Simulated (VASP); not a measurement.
# ZrS2 in VASP: single point with revPBE+D3(BJ)

Aim: the single point of ZrS2 with revPBE+D3(BJ).

Everything below comes from runs of VASP 6.6.1. Logs are shortened: lines on timing, memory, paths and dates and some standing lists are left out, and cuts for length are marked.

## (1) The cell of the first run

The cell holds a sheet with vacuum, 3 atoms: a = 3.635 Å, b = 3.635 Å, c = 29.600 Å, α = 90.00°, β = 90.00°, γ = 120.00°.

## (2) Single point, revPBE+D3(BJ)

Contents of INCAR:

```
PREC = Accurate
ENCUT = 400
EDIFF = 1E-6
ISMEAR = 0
SIGMA = 0.03
LREAL = F
LASPH = T
NELM = 120
ALGO = Normal
ISIF = 2
LWAVE = F
LCHARG = F
LDIPOL = T
IDIPOL = 3
DIPOL = 0.5 0.5 0.285
GGA = RE
IVDW = 12
NBANDS = 19
GGA_COMPAT = F
NELMDL = -8
```

Contents of KPOINTS:

```
regular mesh
0
Gamma
  12 12 1
```

Contents of POSCAR:

```
ZrS2
1.0
    3.6346006884      0.0000000000      0.0000000000
   -1.8173003442      3.1476565288      0.0000000000
    0.0000000000      0.0000000000     29.6000000022
S Zr
2 1
Direct
    0.3333333333      0.6666666667      0.2358581629
    0.6666666667      0.3333333333      0.3350877830
    0.0000000000      0.0000000000      0.2854729730
```

Potentials or basis: VASP PAW PBE potentials, release 64 (S, Zr_sv).

The run is started by

```
$ cat potpaw_PBE.64/S/POTCAR potpaw_PBE.64/Zr_sv/POTCAR > POTCAR
$ mpirun -np 1 vasp_std > vasp.out
```

OUTCAR:

```text
PREC = Accurate
   ENCUT = 400
   EDIFF = 1E-6
   ISMEAR = 0
   LREAL = F
   LASPH = T
   NELM = 120
   ISIF = 2
   GGA = RE
   IVDW = 12
   NELMDL = -8
 IVDW          = 12

 ion  position               nearest neighbor table
   1  0.333  0.667  0.236-   3 2.56   3 2.56   3 2.56
   2  0.667  0.333  0.335-   3 2.56   3 2.56   3 2.56
   3  0.000  0.000  0.285-   2 2.56   2 2.56   2 2.56   1 2.56   1 2.56   1 2.56

  LATTYP: Found a hexagonal cell.
 ALAT       =     3.6346006884
 C/A-ratio  =     8.1439482738

  Lattice vectors:

 A1 = (   3.6346006884,   0.0000000000,   0.0000000000)
 A2 = (  -1.8173003442,   3.1476565288,   0.0000000000)
 A3 = (   0.0000000000,   0.0000000000,  29.6000000022)

Analysis of symmetry for initial positions (statically):
=====================================================================
 Subroutine PRICEL returns:
 Original cell was already a primitive cell.

 Routine SETGRP: Setting up the symmetry group for a
 hexagonal supercell.

 Subroutine GETGRP returns: Found 12 space group operations
 (whereof  6 operations were pure point group operations)
 out of a pool of 24 trial point group operations.

The static configuration has the point symmetry C_3v.
 The point group associated with its full space group is D_3d.

Analysis of symmetry for dynamics (positions and initial velocities):
=====================================================================
 Subroutine PRICEL returns:
 Original cell was already a primitive cell.

 Routine SETGRP: Setting up the symmetry group for a
 hexagonal supercell.

 Subroutine GETGRP returns: Found 12 space group operations
 (whereof  6 operations were pure point group operations)
 out of a pool of 24 trial point group operations.

The dynamic configuration has the point symmetry C_3v.
 The point group associated with its full space group is D_3d.

 Subroutine INISYM returns: Found 12 space group operations
 (whereof  6 operations are pure point group operations),
 and found     1 'primitive' translations

----------------------------------------------------------------------------------------

                                     Primitive cell

  volume of cell :     338.6380

  direct lattice vectors                    reciprocal lattice vectors
     3.634600688  0.000000000  0.000000000     0.275133388  0.158848335  0.000000000
    -1.817300344  3.147656529  0.000000000     0.000000000  0.317696671  0.000000000
     0.000000000  0.000000000 29.600000002     0.000000000  0.000000000  0.033783784

  length of vectors
     3.634600688  3.634600688 29.600000002     0.317696671  0.317696671  0.033783784

  position of ions in fractional coordinates (direct lattice)
     0.333333333  0.666666667  0.235858163
     0.666666667  0.333333333  0.335087783
     0.000000000  0.000000000  0.285472973

  ion indices of the primitive-cell ions
   primitive index   ion index
                 1           1
                 2           2
                 3           3

----------------------------------------------------------------------------------------

 KPOINTS: regular mesh

Automatic generation of k-mesh.
 Grid dimensions read from file:
 generate k-points for:   12   12    1

 Generating k-lattice:

  Cartesian coordinates                     Fractional coordinates (reciprocal lattice)
     0.022927782  0.013237361  0.000000000     0.083333333  0.000000000  0.000000000
     0.000000000  0.026474723  0.000000000     0.000000000  0.083333333  0.000000000
     0.000000000  0.000000000  0.033783784     0.000000000  0.000000000  1.000000000

  Length of vectors
     0.026474723  0.026474723  0.033783784

  Shift w.r.t. Gamma in fractional coordinates (k-lattice)
     0.000000000  0.000000000  0.000000000

 Subroutine IBZKPT returns following result:
 ===========================================

 Found     19 irreducible k-points:

 Following reciprocal coordinates:
            Coordinates               Weight
  0.000000  0.000000  0.000000      1.000000
  0.083333  0.000000  0.000000      6.000000
  0.166667 -0.000000  0.000000      6.000000
  0.250000  0.000000  0.000000      6.000000
  0.333333  0.000000  0.000000      6.000000
  0.416667  0.000000  0.000000      6.000000
[... 11 lines left out ...]
  0.333333  0.250000  0.000000     12.000000
  0.333333  0.333333  0.000000      2.000000
   k-points           NKPTS =     19   k-points in BZ     NKDIM =     19   number of bands    NBANDS=     19
   number of dos      NEDOS =    301   number of ions     NIONS =      3
   total plane-waves  NPLWV = 112896
   dimension x,y,z NGX =    24 NGY =   24 NGZ =  196
   dimension x,y,z NGXF=    48 NGYF=   48 NGZF=  392
   ions per type =               2   1
   NGX,Y,Z   is equivalent  to a cutoff of  10.98, 10.98, 11.01 a.u.
   NGXF,Y,Z  is equivalent  to a cutoff of  21.96, 21.96, 22.02 a.u.
 SYSTEM =  unknown system
   PREC   = accura    normal or accurate (medium, high low for compatibility)
   ISTART =      0    job   : 0-new  1-cont  2-samecut
   ICHARG =      2    charge: 1-file 2-atom 10-const
   ISPIN  =      1    spin polarized calculation?
   LNONCOLLINEAR =      F non collinear calculations
   LSORBIT =      F    spin-orbit coupling
   LASPH  =      T    aspherical Exc in radial PAW
   ENCUT  =  400.0 eV  29.40 Ry    5.42 a.u.   5.93  5.93 48.27*2*pi/ulx,y,z
   NELM   =    120;   NELMIN=  2; NELMDL= -8     # of ELM steps
   EDIFF  = 0.1E-05   stopping-criterion for ELM
   LREAL  =      F    real-space projection
   EDIFFG = 0.1E-04   stopping-criterion for IOM
   NSW    =      0    number of steps for IOM
   IBRION =     -1    ionic relax: 0-MD 1-quasi-New 2-CG
   NFREE  =      0    steps in history (QN), initial steepest desc. (CG)
   ISIF   =      2    stress and relaxation
   ISYM   =      2    0-nonsym 1-usesym 2-fastsym
   POTIM  = 0.5000    time-step for ionic-motion
   TEBEG  =    0.0;   TEEND  =   0.0 temperature during run
   PSTRESS=    0.0 pullay stress
   NELECT =      24.0000    total number of electrons
   NUPDOWN=      -1.0000    fix difference up-down
   EMIN   =  10.00;   EMAX   =-10.00  energy-range for DOS
   EFERMI =   0.00;   METHOD = LEGACY
   ISMEAR =     0;   SIGMA  =   0.03  broadening in eV -4-tet -1-fermi 0-gaus
   EFERMI_NEDOS =   21; number of points for ismear=-14 and -15
   IALGO  =     38    algorithm
   IMIX   =      4    mixing-type and parameters
     AMIX     =   0.40;   BMIX     =  1.00
     AMIX_MAG =   1.60;   BMIX_MAG =  1.00
  volume/ion in A,a.u.               =     112.88       761.75
  Fermi-wavevector in a.u.,A,eV,Ry     =   0.677485  1.280262  6.244892  0.458987
  Thomas-Fermi vector in A             =   1.755108
   LORBIT       =      0    0 simple, 1 ext, 2 COOP (PROOUT), +10 PAW based schemes
   GGA     = RE    functional components
   LHFCALC =     F    Hartree Fock is set to
   AEXX    =    0.0000 exact exchange contribution
   IVDW    =    12    specifies the selected vdW correction
   LEPSILON=     F    determine dielectric tensor
   LRPA    =     F    only Hartree local field effects (RPA)
 non-spin polarized calculation
 Gauss-broadening in eV      SIGMA  =   0.03
  energy-cutoff  :      400.00
  volume of cell :      338.64
 maximum number of plane-waves:      6198
 NGX is ok and might be reduce to    24

 dipolmoment           0.000000      0.000000     -0.000000 electrons x Angstroem

 number of electron      24.0000002 magnetization

 dipolmoment           0.000000      0.000000      0.000003 electrons x Angstroem

 Free energy of the ion-electron system (eV)
  ---------------------------------------------------
  ext. energy  EPLUGINS =         0.00000000
  ---------------------------------------------------
  free energy    TOTEN  =       -20.58807930 eV

  energy without entropy =      -20.58807930  energy(sigma->0) =      -20.58807930

 E-fermi :  -3.8854     XC(G=0):  -2.2518

 val. band max:       -4.1050007991   @ k =   0.0000   0.0000   0.0000
 cond. band min:      -3.0242009407   @ k =   0.5000   0.0000   0.0000
 fundamental gap:      1.0807998584
 Fermi energy:        -3.8853640722

 k-point     1 :       0.0000    0.0000    0.0000
  band No.  band energies     occupation
      1     -52.9869      2.00000
      2     -31.0531      2.00000
      3     -30.8888      2.00000
      4     -30.8888      2.00000
      5     -16.5628      2.00000
      6     -15.4292      2.00000
[... 11 lines left out ...]
     18       1.4250      0.00000
     19       1.7761      0.00000

 k-point     2 :       0.0833    0.0000    0.0000
  band No.  band energies     occupation
      1     -52.9855      2.00000
      2     -31.0488      2.00000
      3     -30.9082      2.00000
      4     -30.8929      2.00000
      5     -16.4903      2.00000
      6     -15.4384      2.00000
[... 11 lines left out ...]
     18       1.6114      0.00000
     19       1.9120      0.00000

 k-point     3 :       0.1667   -0.0000    0.0000
  band No.  band energies     occupation
      1     -52.9816      2.00000
      2     -31.0375      2.00000
      3     -30.9607      2.00000
      4     -30.9043      2.00000
      5     -16.2889      2.00000
      6     -15.4619      2.00000
[... 11 lines left out ...]
     18       2.0527      0.00000
     19       2.2766      0.00000

 k-point     4 :       0.2500    0.0000    0.0000
  band No.  band energies     occupation
      1     -52.9763      2.00000
      2     -31.0343      2.00000
      3     -31.0188      2.00000
      4     -30.9197      2.00000
      5     -16.0123      2.00000
      6     -15.4807      2.00000
[... 297 lines left out ...]
     18       3.9881      0.00000
     19       4.0342      0.00000

 k-point    18 :       0.3333    0.2500    0.0000
  band No.  band energies     occupation
      1     -52.9637      2.00000
      2     -31.1179      2.00000
      3     -31.0356      2.00000
      4     -30.9838      2.00000
      5     -15.4801      2.00000
      6     -15.3217      2.00000
[... 11 lines left out ...]
     18       4.1380      0.00000
     19       4.4037      0.00000

 k-point    19 :       0.3333    0.3333    0.0000
  band No.  band energies     occupation
      1     -52.9630      2.00000
      2     -31.0825      2.00000
      3     -31.0825      2.00000
      4     -30.9819      2.00000
      5     -15.3808      2.00000
      6     -15.3808      2.00000
[... 11 lines left out ...]
     18       4.5221      0.00000
     19       5.0813      0.00000

------------------------ aborting loop because EDIFF is reached ----------------------------------------

 vacuum level on the upper side and lower side of the slab       (xc-potential included)        -0.007        -0.007

 Edisp (eV)   -1.46288

 E8    (eV) :    -1.0431

  FORCE on cell =-STRESS in cart. coord.  units (eV):
  Direction    XX          YY          ZZ          XY          YZ          ZX
  --------------------------------------------------------------------------------------
  -------------------------------------------------------------------------------------
  Total      -0.05050    -0.05050    -0.04111     0.00000     0.00000    -0.00000
  in kB      -0.23895    -0.23895    -0.19450     0.00000     0.00000    -0.00000
  external pressure =       -0.22 kB  Pullay stress =        0.00 kB

 VOLUME and BASIS-vectors are now :
 -----------------------------------------------------------------------------
  energy-cutoff  :      400.00
  volume of cell :      338.64
      direct lattice vectors                 reciprocal lattice vectors
     3.634600688  0.000000000  0.000000000     0.275133388  0.158848335  0.000000000
    -1.817300344  3.147656529  0.000000000     0.000000000  0.317696671  0.000000000
     0.000000000  0.000000000 29.600000002     0.000000000  0.000000000  0.033783784

 POSITION                                       TOTAL-FORCE (eV/Angst)
 -----------------------------------------------------------------------------------
     -0.00000      2.09844      6.98140         0.000000      0.000000     -0.001259
      1.81730      1.04922      9.91860         0.000000      0.000000      0.001259
      0.00000      0.00000      8.45000        -0.000000      0.000000      0.000000
 -----------------------------------------------------------------------------------
    total drift:                                0.000000     -0.000000      0.000064

  FREE ENERGIE OF THE ION-ELECTRON SYSTEM (eV)
  ---------------------------------------------------
  free  energy   TOTEN  =       -22.0509556870 eV

  energy  without entropy=      -22.0509556870  energy(sigma->0) =      -22.05095569

 vacuum level on the upper side and lower side of the slab         2.179         2.180
```

It took 1.8 min on 1 thread of AMD EPYC 7R43 (Zen 3), shared host; peak memory 0.33 GiB.

What came out:

* Free energy: -22.0510 eV
* Band gap on the k mesh: 1.08 eV (least direct gap 1.71 eV)
* Dispersion energy per atom: -0.488 eV

Caveat: the PAW data sets were made with another functional, which shifts forces and pressure a little.
